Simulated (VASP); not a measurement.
# As (Pm-3m) in VASP: a series of runs

Aim: see how the results for As move with the level of theory and the settings. Levels: PBEsol, LDA, PBE. Tasks: elastic constants, vibrations by perturbation theory.

Everything below comes from runs of VASP 6.6.1. Logs are shortened: lines on timing, memory, paths and dates and some standing lists are left out, and cuts for length are marked.

### Step 1. The cell of the first run

Symmetry: Pm-3m, No. 221, cubic system. Conventional cell: a = 2.704 Å, b = 2.704 Å, c = 2.704 Å, α = 90.00°, β = 90.00°, γ = 90.00°. Within 3.6 Å of As (site symmetry m-3m) lie 6 As at 2.70 Å.

### Step 2. Elastic constants, PBEsol

Contents of INCAR:

```
PREC     = Accurate       # precision mode
ENCUT    = 600            # plane-wave cutoff, eV
EDIFF    = 1E-8           # SCF threshold, eV
ISMEAR   = -1             # smearing method
SIGMA    = 0.05           # smearing width, eV
LREAL    = F              # projectors in reciprocal space
LASPH    = T              # aspherical terms in the spheres
NELM     = 60             # most SCF steps
ALGO     = Normal         # electronic algorithm
ISIF     = 3              # what is computed and relaxed
LWAVE    = F              # write WAVECAR
LCHARG   = F              # write CHGCAR
GGA      = PS             # functional
NBANDS   = 8              # bands
IBRION   = 6              # ionic algorithm
NFREE    = 2            
POTIM    = 0.015          # step
NSW      = 1              # ionic steps
```

Contents of KPOINTS:

```
Automatic mesh
0
Gamma
  8 8 8
```

Contents of POSCAR:

```
As
1.0
    2.7036817444      0.0000000000      0.0000000000
    0.0000000000      2.7036817444      0.0000000000
    0.0000000000      0.0000000000      2.7036817444
As
1
Direct
    0.5000000000      0.5000000000      0.5000000000
```

Potentials or basis: VASP PAW PBE potentials, release 64 (As).

Launch:

```sh
$ cat potpaw_PBE.64/As/POTCAR > POTCAR
$ mpirun -np 1 vasp_std > vasp.out
```

OUTCAR:

```text
PREC = Accurate
   ENCUT = 600
   EDIFF = 1E-8
   ISMEAR = -1
   LREAL = F
   LASPH = T
   NELM = 60
   ISIF = 3
   GGA = PS
   IBRION = 6
   NFREE = 2
   POTIM = 0.015
   NSW = 1

 ion  position               nearest neighbor table
   1  0.500  0.500  0.500-

  LATTYP: Found a simple cubic cell.
 ALAT       =     2.7036817444

  Lattice vectors:

 A1 = (   2.7036817444,   0.0000000000,   0.0000000000)
 A2 = (   0.0000000000,   2.7036817444,   0.0000000000)
 A3 = (   0.0000000000,   0.0000000000,   2.7036817444)

Analysis of symmetry for initial positions (statically):
=====================================================================
 Subroutine PRICEL returns:
 Original cell was already a primitive cell.

 Routine SETGRP: Setting up the symmetry group for a
 simple cubic supercell.

 Subroutine GETGRP returns: Found 48 space group operations
[... 9 lines left out ...]

 Routine SETGRP: Setting up the symmetry group for a
 simple cubic supercell.

 Subroutine GETGRP returns: Found 48 space group operations
[... 11 lines left out ...]
                                     Primitive cell

  volume of cell :      19.7636

  direct lattice vectors                    reciprocal lattice vectors
     2.703681744  0.000000000  0.000000000     0.369866018  0.000000000  0.000000000
     0.000000000  2.703681744  0.000000000     0.000000000  0.369866018  0.000000000
     0.000000000  0.000000000  2.703681744     0.000000000  0.000000000  0.369866018

  length of vectors
     2.703681744  2.703681744  2.703681744     0.369866018  0.369866018  0.369866018

  position of ions in fractional coordinates (direct lattice)
     0.500000000  0.500000000  0.500000000

  ion indices of the primitive-cell ions
   primitive index   ion index
                 1           1

----------------------------------------------------------------------------------------

 KPOINTS: Automatic mesh

[... 300 lines left out ...]

  energy without entropy =       -5.00697025  energy(sigma->0) =       -5.01062819

 E-fermi :   5.7692     XC(G=0): -10.5607

 val. band max:        5.7557868187   @ k =   0.3750   0.2500   0.1250
 cond. band min:       6.0775764510   @ k =   0.3750   0.2500   0.2500
 fundamental gap:      0.3217896323
 Fermi energy:         5.7691977779

 k-point     1 :       0.0000    0.0000    0.0000
  band No.  band energies     occupation
      1      -9.1873      2.00000
      2       9.9524      0.00000
      3       9.9524      0.00000
      4       9.9524      0.00000
      5      14.3075      0.00000
      6      14.3075      0.00000
      7      16.2007      0.00000
      8      30.7511      0.00000
[... 243 lines left out ...]
 k-point    24 :       0.5000    0.3750    0.1250
  band No.  band energies     occupation
      1      -3.3382      2.00000
      2       1.1933      2.00000
      3       3.2986      2.00000
      4       9.7132      0.00000
      5      11.7845      0.00000
      6      18.5275      0.00000
      7      20.3078      0.00000
      8      24.1028      0.00000

 [... further k-points ...]
[... 5 lines left out ...]
  --------------------------------------------------------------------------------------
  -------------------------------------------------------------------------------------
  Total       -0.0205222     -0.0205222     -0.0205222     -0.0000000     -0.0000000      0.0000000
  in kB       -1.6636738     -1.6636738     -1.6636738     -0.0000000     -0.0000000      0.0000000
  external PRESSURE =      -1.6636738 kB  Pullay stress =       0.0000000 kB
[... 16 lines left out ...]
  FREE ENERGIE OF THE ION-ELECTRON SYSTEM (eV)
  ---------------------------------------------------
  free  energy   TOTEN  =        -5.0142861254 eV

  energy  without entropy=       -5.0069702490  energy(sigma->0) =       -5.01062819

 INTERNAL STRAIN TENSORS FROM STRAINED CELLS
 ============================================

 INTERNAL STRAIN TENSOR FOR ION    1 for displacements in x,y,z  (eV/Angst):
          X           Y           Z          XY          YZ          ZX
  --------------------------------------------------------------------------------
  x     0.00000     0.00000     0.00000     0.00000     0.00000     0.00000
  y     0.00000     0.00000     0.00000     0.00000     0.00000     0.00000
  z     0.00000     0.00000     0.00000     0.00000     0.00000     0.00000

 INTERNAL STRAIN TENSORS FROM DISPLACED ATOMS
 ============================================

 INTERNAL STRAIN TENSOR FOR ION    1 for displacements in x,y,z  (eV/Angst):
          X           Y           Z          XY          YZ          ZX
  --------------------------------------------------------------------------------
  x     0.00000     0.00000     0.00000     0.00000     0.00000     0.00000
  y     0.00000     0.00000     0.00000     0.00000     0.00000     0.00000
  z     0.00000     0.00000     0.00000     0.00000     0.00000     0.00000

 Eigenvectors and eigenvalues of the dynamical matrix
 ----------------------------------------------------

   1 f  =    0.000000 THz     0.000000 2PiTHz    0.000000 cm-1     0.000000 meV
             X         Y         Z           dx          dy          dz
      1.351841  1.351841  1.351841    -0.707107    0.000000   -0.707107

   2 f  =    0.000000 THz     0.000000 2PiTHz    0.000000 cm-1     0.000000 meV
             X         Y         Z           dx          dy          dz
      1.351841  1.351841  1.351841     0.000000    1.000000    0.000000

   3 f/i=    0.000000 THz     0.000000 2PiTHz    0.000000 cm-1     0.000000 meV
             X         Y         Z           dx          dy          dz
      1.351841  1.351841  1.351841    -0.707107    0.000000    0.707107

--------------------------------------------------------------------------------------------------------

 ELASTIC MODULI CONTR FROM IONIC RELAXATION (kBar)
 Direction    XX          YY          ZZ          XY          YZ          ZX
 --------------------------------------------------------------------------------
 XX           0.0000      0.0000      0.0000      0.0000      0.0000      0.0000
 YY           0.0000      0.0000      0.0000      0.0000      0.0000      0.0000
 ZZ           0.0000      0.0000      0.0000      0.0000      0.0000      0.0000
 XY           0.0000      0.0000      0.0000      0.0000      0.0000      0.0000
 YZ           0.0000      0.0000      0.0000      0.0000      0.0000      0.0000
 ZX           0.0000      0.0000      0.0000      0.0000      0.0000      0.0000
 --------------------------------------------------------------------------------

 TOTAL ELASTIC MODULI (kBar)
 Direction    XX          YY          ZZ          XY          YZ          ZX
 --------------------------------------------------------------------------------
 XX        1305.6403    722.9405    722.9405     -0.0000     -0.0000     -0.0000
 YY         722.9405   1305.6403    722.9405      0.0000     -0.0000     -0.0000
 ZZ         722.9405    722.9405   1305.6403     -0.0000     -0.0000     -0.0000
 XY          -0.0000      0.0000     -0.0000   -285.1331      0.0000      0.0000
 YZ          -0.0000     -0.0000     -0.0000      0.0000   -285.1331      0.0000
 ZX          -0.0000     -0.0000     -0.0000      0.0000      0.0000   -285.1331
 --------------------------------------------------------------------------------
```

stdout:

```text
POSCAR found type information on POSCAR As
 POSCAR found :  1 types and       1 ions
 scaLAPACK will be used
 -----------------------------------------------------------------------------
|                                                                             |
|                                                                             |
|     You enforced a specific xc type in the INCAR file but a different       |
|     I HOPE YOU KNOW WHAT YOU ARE DOING!                                     |
|                                                                             |
 -----------------------------------------------------------------------------

 LDA part: xc-table for (Slater+PW92), standard interpolation
 POSCAR, INCAR and KPOINTS ok, starting setup
 FFT: planning ... GRIDC
 FFT: planning ... GRID_SOFT
 FFT: planning ... GRID
 WAVECAR not read
 entering main loop
 Found     1 degrees of freedom:
 Adding 6 more for cell shape distortion
 Finite differences POTIM= 0.01500 DOF=   7
 bond charge predicted
 Finite differences progress:
 bond charge predicted
 Finite differences progress:
 bond charge predicted
 Finite differences progress:
 bond charge predicted
 Finite differences progress:
 bond charge predicted
 Finite differences progress:
 bond charge predicted
 Finite differences progress:
 bond charge predicted
 Finite differences progress:
 bond charge predicted
 Finite differences progress:
 bond charge predicted
 Finite differences progress:
 bond charge predicted
 Finite differences progress:
 bond charge predicted
 Finite differences progress:
 bond charge predicted
 Finite differences progress:
 bond charge predicted
 Finite differences progress:
 bond charge predicted
 Finite differences progress:
```

It took 57 s on 1 thread of Intel Xeon 6975P-C (Granite Rapids), shared host; peak memory 0.19 GiB.

What came out:

```yaml
Elastic_constants_C11_C12_C44: 130, 72, -29 GPa
Voigt_bulk_modulus: 92 GPa
```

Elastic tensor in Voigt notation (GPa, in the Cartesian axes of the cell as first typed):
```
130  72  72   0   0   0
 72 130  72   0   0   0
 72  72 130   0   0   0
  0   0   0 -29   0   0
  0   0   0   0 -29   0
  0   0   0   0   0 -29
```

Clamped-ion elastic tensor (GPa):
```
130  72  72   0   0   0
 72 130  72   0   0   0
 72  72 130   0   0   0
  0   0   0 -29   0   0
  0   0   0   0 -29   0
  0   0   0   0   0 -29
```

On the elastic constants: the cell is under a tension of 0.17 GPa (a pressure of −0.17 GPa), the mean of the first three numbers on OUTCAR's first "in kB" line. That line isn't among those quoted here. By the convention of its IBRION = 6 tables, VASP leaves the pressure out of the nine constants of the upper-left block (C11, C12, …, C33). The slopes of stress against strain, which give the moduli and decide stability, include it. So 0.17 GPa was taken from those nine, and the others, such as C44, are unchanged. That makes C11 130 GPa in place of 131. The table in the OUTCAR excerpt is as VASP printed it.

Caveat: the elastic tensor has a negative eigenvalue, so either the cell is unstable as it stands or the mesh is too thin; the PAW data sets were made with another functional, which shifts forces and pressure a little.

### Step 3. Elastic constants, LDA

Contents of INCAR:

```
SYSTEM = As
  PREC = Accurate
  ENCUT = 600
  EDIFF = 1E-8
  ISMEAR = -1
  SIGMA = 0.05
  LREAL = .False.
  LASPH = .True.
  NELM = 60
  ALGO = Normal
  ISIF = 3
  LWAVE = .False.
  LCHARG = .True.
  GGA = CA
  NBANDS = 8
  IBRION = 6
  NFREE = 2
  POTIM = 0.015
  NSW = 1
```

Contents of KPOINTS:

```
regular mesh
0
Gamma
  7 7 7
  0 0 0
```

POSCAR is that of step 2.

Potentials or basis: VASP PAW LDA potentials, release 64 (As).

Launch:

```sh
$ cat potpaw_LDA.64/As/POTCAR > POTCAR
$ mpirun -np 1 vasp_std > vasp.out
```

OUTCAR:

```text
SYSTEM = As
   PREC = Accurate
   ENCUT = 600
   EDIFF = 1E-8
   ISMEAR = -1
   LREAL = .False.
   LASPH = .True.
   NELM = 60
   ISIF = 3
   GGA = CA
   IBRION = 6
   NFREE = 2
   POTIM = 0.015
   NSW = 1

 ion  position               nearest neighbor table
   1  0.500  0.500  0.500-

  LATTYP: Found a simple cubic cell.
 ALAT       =     2.7036817444

  Lattice vectors:

 A1 = (   2.7036817444,   0.0000000000,   0.0000000000)
 A2 = (   0.0000000000,   2.7036817444,   0.0000000000)
 A3 = (   0.0000000000,   0.0000000000,   2.7036817444)

Analysis of symmetry for initial positions (statically):
=====================================================================
 Subroutine PRICEL returns:
 Original cell was already a primitive cell.

 Routine SETGRP: Setting up the symmetry group for a
 simple cubic supercell.

 Subroutine GETGRP returns: Found 48 space group operations
[... 9 lines left out ...]

 Routine SETGRP: Setting up the symmetry group for a
 simple cubic supercell.

 Subroutine GETGRP returns: Found 48 space group operations
[... 11 lines left out ...]
                                     Primitive cell

  volume of cell :      19.7636

  direct lattice vectors                    reciprocal lattice vectors
     2.703681744  0.000000000  0.000000000     0.369866018  0.000000000  0.000000000
     0.000000000  2.703681744  0.000000000     0.000000000  0.369866018  0.000000000
     0.000000000  0.000000000  2.703681744     0.000000000  0.000000000  0.369866018

  length of vectors
     2.703681744  2.703681744  2.703681744     0.369866018  0.369866018  0.369866018

  position of ions in fractional coordinates (direct lattice)
     0.500000000  0.500000000  0.500000000

  ion indices of the primitive-cell ions
   primitive index   ion index
                 1           1

----------------------------------------------------------------------------------------

 KPOINTS: regular mesh

Automatic generation of k-mesh.
 Grid dimensions read from file:
 generate k-points for:    7    7    7

 Generating k-lattice:

  Cartesian coordinates                     Fractional coordinates (reciprocal lattice)
     0.052838003  0.000000000  0.000000000     0.142857143  0.000000000  0.000000000
     0.000000000  0.052838003  0.000000000     0.000000000  0.142857143  0.000000000
     0.000000000  0.000000000  0.052838003     0.000000000  0.000000000  0.142857143

  Length of vectors
     0.052838003  0.052838003  0.052838003

  Shift w.r.t. Gamma in fractional coordinates (k-lattice)
     0.000000000  0.000000000  0.000000000

 Subroutine IBZKPT returns following result:
[... 87 lines left out ...]
 Free energy of the ion-electron system (eV)
  ---------------------------------------------------
  ext. energy  EPLUGINS =         0.00000000
  ---------------------------------------------------
  free energy    TOTEN  =        -5.35381560 eV

  energy without entropy =       -5.34938466  energy(sigma->0) =       -5.35160013

------------------------ aborting loop because EDIFF is reached ----------------------------------------

  FORCE on cell =-STRESS in cart. coord.  units (eV):
  Direction    XX          YY          ZZ          XY          YZ          ZX
  --------------------------------------------------------------------------------------
  -------------------------------------------------------------------------------------
  Total       -0.3128307     -0.3128307     -0.3128307      0.0000000     -0.0000000      0.0000000
  in kB      -25.3602342    -25.3602342    -25.3602342      0.0000000     -0.0000000      0.0000000
  external PRESSURE =     -25.3602342 kB  Pullay stress =       0.0000000 kB
[... 86 lines left out ...]
  FREE ENERGIE OF THE ION-ELECTRON SYSTEM (eV)
  ---------------------------------------------------
  free  energy   TOTEN  =        -5.3542427376 eV

  energy  without entropy=       -5.3501733770  energy(sigma->0) =       -5.35220806

[... ionic steps 4 to 12 ...]

--------------------------------------- Ionic step       13  -------------------------------------------

 number of electron       5.0000001 magnetization

------------------------ aborting loop because EDIFF is reached ----------------------------------------
[... 65 lines left out ...]
--------------------------------------- Ionic step       15  -------------------------------------------

 number of electron       5.0000000 magnetization

 Free energy of the ion-electron system (eV)
  ---------------------------------------------------
  ext. energy  EPLUGINS =         0.00000000
  ---------------------------------------------------
  free energy    TOTEN  =        -5.35381519 eV

  energy without entropy =       -5.34938424  energy(sigma->0) =       -5.35159972

 E-fermi :   5.8104     XC(G=0): -10.5889

 val. band max:        5.3859011085   @ k =   0.4286   0.2857   0.1429
 cond. band min:       5.8636029284   @ k =   0.4286   0.2857   0.2857
 fundamental gap:      0.4777018199
 Fermi energy:         5.8104430154

 k-point     1 :       0.0000    0.0000    0.0000
  band No.  band energies     occupation
      1      -9.0409      2.00000
      2      10.0454      0.00000
      3      10.0454      0.00000
      4      10.0454      0.00000
      5      14.5265      0.00000
      6      14.5265      0.00000
      7      16.3589      0.00000
      8      30.8443      0.00000
[... 235 lines left out ...]
  FREE ENERGIE OF THE ION-ELECTRON SYSTEM (eV)
  ---------------------------------------------------
  free  energy   TOTEN  =        -5.3538151856 eV

  energy  without entropy=       -5.3493842444  energy(sigma->0) =       -5.35159972

 INTERNAL STRAIN TENSORS FROM STRAINED CELLS
 ============================================

 INTERNAL STRAIN TENSOR FOR ION    1 for displacements in x,y,z  (eV/Angst):
          X           Y           Z          XY          YZ          ZX
  --------------------------------------------------------------------------------
  x     0.00000     0.00000     0.00000     0.00000     0.00000     0.00000
  y     0.00000     0.00000     0.00000     0.00000     0.00000     0.00000
  z     0.00000     0.00000     0.00000     0.00000     0.00000     0.00000

 INTERNAL STRAIN TENSORS FROM DISPLACED ATOMS
 ============================================

 INTERNAL STRAIN TENSOR FOR ION    1 for displacements in x,y,z  (eV/Angst):
          X           Y           Z          XY          YZ          ZX
  --------------------------------------------------------------------------------
  x     0.00000     0.00000     0.00000     0.00000     0.00000     0.00000
  y     0.00000     0.00000     0.00000     0.00000     0.00000     0.00000
  z     0.00000     0.00000     0.00000     0.00000     0.00000     0.00000

 Eigenvectors and eigenvalues of the dynamical matrix
 ----------------------------------------------------

   1 f  =    0.000000 THz     0.000000 2PiTHz    0.000000 cm-1     0.000000 meV
             X         Y         Z           dx          dy          dz
      1.351841  1.351841  1.351841     0.514496    0.857493    0.000000

   2 f  =    0.000000 THz     0.000000 2PiTHz    0.000000 cm-1     0.000000 meV
             X         Y         Z           dx          dy          dz
      1.351841  1.351841  1.351841     0.857493   -0.514496    0.000000

   3 f  =    0.000000 THz     0.000000 2PiTHz    0.000000 cm-1     0.000000 meV
             X         Y         Z           dx          dy          dz
      1.351841  1.351841  1.351841     0.000000    0.000000    1.000000

--------------------------------------------------------------------------------------------------------

 ELASTIC MODULI CONTR FROM IONIC RELAXATION (kBar)
 Direction    XX          YY          ZZ          XY          YZ          ZX
 --------------------------------------------------------------------------------
 XX           0.0000      0.0000      0.0000      0.0000      0.0000      0.0000
 YY           0.0000      0.0000      0.0000      0.0000      0.0000      0.0000
 ZZ           0.0000      0.0000      0.0000      0.0000      0.0000      0.0000
 XY           0.0000      0.0000      0.0000      0.0000      0.0000      0.0000
 YZ           0.0000      0.0000      0.0000      0.0000      0.0000      0.0000
 ZX           0.0000      0.0000      0.0000      0.0000      0.0000      0.0000
 --------------------------------------------------------------------------------

 TOTAL ELASTIC MODULI (kBar)
 Direction    XX          YY          ZZ          XY          YZ          ZX
 --------------------------------------------------------------------------------
 XX        2950.5785   -153.2101   -153.2101     -0.0000      0.0000     -0.0000
 YY        -153.2101   2950.5785   -153.2101      0.0000      0.0000      0.0000
 ZZ        -153.2101   -153.2101   2950.5785      0.0000      0.0000      0.0000
 XY          -0.0000      0.0000      0.0000    117.9762      0.0000      0.0000
 YZ           0.0000      0.0000      0.0000      0.0000    117.9762      0.0000
 ZX          -0.0000      0.0000      0.0000      0.0000      0.0000    117.9762
 --------------------------------------------------------------------------------
```

Run time: 53 s. Hardware: 1 thread of Intel Xeon Platinum 8259CL at 2.50GHz (Skylake/Cascade Lake), shared host; peak memory 0.16 GiB.

What came out:

```
Elastic constants C11, C12, C44 : 293, -18, 12 GPa
Voigt bulk modulus              : 86 GPa
```

Elastic tensor in Voigt notation (GPa, in the Cartesian axes of the cell as first typed):
```
293 -18 -18   0   0   0
-18 293 -18   0   0   0
-18 -18 293   0   0   0
  0   0   0  12   0   0
  0   0   0   0  12   0
  0   0   0   0   0  12
```

Clamped-ion elastic tensor (GPa):
```
293 -18 -18   0   0   0
-18 293 -18   0   0   0
-18 -18 293   0   0   0
  0   0   0  12   0   0
  0   0   0   0  12   0
  0   0   0   0   0  12
```

On the elastic constants: here the cell is under a tension of 2.5 GPa (a pressure of −2.5 GPa), so 2.5 GPa was taken from the nine constants of the upper-left block (C11, C12, …, C33). That makes C11 293 GPa in place of 295, and the Voigt bulk modulus 86 GPa in place of 88. The table in the OUTCAR excerpt is as VASP printed it.

Caveat: the cell is under stress, which shifts elastic constants.

(Part 1 of 2 ends here.)
